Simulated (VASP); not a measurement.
Write the native input for VASP 6.6.1 that does the following.

* Task: single point
* Functional: PBE
* Potentials or basis: VASP PAW PBE potentials, release 64 (Bi_d, Te)
* Cutoff: 500 eV
* k mesh: 9 × 9 × 9
* Occupations: fermi-dirac, width 0.05 eV
* Spin: no spin polarisation
* Dipole correction: no
* Further INCAR settings: ALGO = Normal; EDIFF = 1e-06; NBANDS = 18

The structure of BiTe lies in POSCAR:

```
BiTe
1.0
    0.0000000000      3.2517093724      3.2517093724
    3.2517093724      0.0000000000      3.2517093724
    3.2517093724      3.2517093724      0.0000000000
Bi Te
1 1
Direct
    0.0000000000      0.0000000000      0.0000000000
    0.5000000000      0.5000000000      0.5000000000
```

These files were run (other wordings do the same):

INCAR

```
SYSTEM = BiTe
PREC     = Accurate       ! precision mode
ENCUT    = 500            ! plane-wave cutoff, eV
EDIFF    = 1E-6           ! SCF threshold, eV
ISMEAR   = -1             ! smearing method
SIGMA    = 0.05           ! smearing width, eV
LREAL    = .FALSE.        ! projectors in reciprocal space
LASPH    = .TRUE.         ! aspherical terms in the spheres
NELM     = 120            ! most SCF steps
ALGO     = Normal         ! electronic algorithm
ISIF     = 2              ! what is computed and relaxed
LWAVE    = .FALSE.        ! write WAVECAR
LCHARG   = .FALSE.        ! write CHGCAR
GGA      = PE             ! functional
NBANDS   = 18             ! bands
GGA_COMPAT= .FALSE.
```

KPOINTS

```
Automatic mesh
0
G
  9 9 9
  0 0 0
```

Potentials or basis: VASP PAW PBE potentials, release 64 (Bi_d, Te).

The run is started by

```sh
$ cat potpaw_PBE.64/Bi_d/POTCAR potpaw_PBE.64/Te/POTCAR > POTCAR
$ mpirun -np 1 vasp_std > vasp.out
```

Results of the run:

```yaml
Pressure: -0.1 GPa
Band_gap_on_the_k_mesh: zero (an odd number of electrons rules out a gap without spin polarisation)
```

Caveat: spin-orbit coupling is left out, which moves the levels of the heavy elements; an odd number of electrons without spin polarisation forces a metal; a magnetic or distorted state may lie lower.

Wall time 27 s on 1 thread of Intel Xeon 8481C, on a shared host, peak memory 0.22 GiB.
